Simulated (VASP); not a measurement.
**Si: relaxation of cell and atoms with LDA**

The system is Si.

```
Si
1.0
     0.00000    2.70097    2.70097
     2.70097    0.00000    2.70097
     2.70097    2.70097    0.00000
Si
2
Direct
  0.75000 0.75000 0.75000
  0.50000 0.50000 0.50000
```

```yaml
Program: VASP 6.6.1
Task: relaxation of cell and atoms
Functional: LDA
Potentials_or_basis: VASP PAW LDA potentials, release 64 (Si)
Cutoff: 500 eV
k_mesh: 12 × 12 × 12
Occupations: gaussian, width 0.02 eV
Spin: no spin polarisation
Dipole_correction: no
Further_INCAR_settings: ALGO = Normal; EDIFF = 1e-07; IBRION = 2; EDIFFG = -0.005; NSW = 100; ISIF = 3
```

```yaml
Relaxed_volume: 19.72 Å³/atom
Relaxed_cell: a = 3.821 Å, b = 3.821 Å, c = 3.821 Å, α = 60.00°, β = 60.00°, γ = 60.00°
Space_group_after_relaxing_to_0.1_Å: Fd-3m (No. 227)
Energy_gained_by_relaxing: 0.0 meV/atom
Ionic_steps: 2
Pressure_after_relaxing: 0.0 GPa
Band_gap_on_the_k_mesh: 0.44 eV (least direct gap 2.53 eV)
```

Final structure:
```
Si
1.0
     0.00000    2.70172    2.70172
     2.70172    0.00000    2.70172
     2.70172    2.70172    0.00000
Si
2
Direct
  0.75000 0.75000 0.75000
  0.50000 0.50000 0.50000
```

Levels at points of the mesh, in eV from the valence-band top:
```
           k point  band 1  band 2  band 3  band 4  band 5  band 6  band 7  band 8
(0.00, 0.00, 0.00)  -12.06    0.00    0.00    0.00    2.53    2.53    2.53    3.38
(0.50, 0.00, 0.00)   -9.68   -7.06   -1.21   -1.21    1.48    3.29    3.29    7.54
(0.50, 0.50, 0.00)   -7.86   -7.86   -2.89   -2.89    0.58    0.58   10.11   10.11
```

Wall time 12 s on 1 thread of Intel Xeon 8481C, with other jobs on the host, peak memory 0.14 GiB.

A k mesh can miss the band edges.
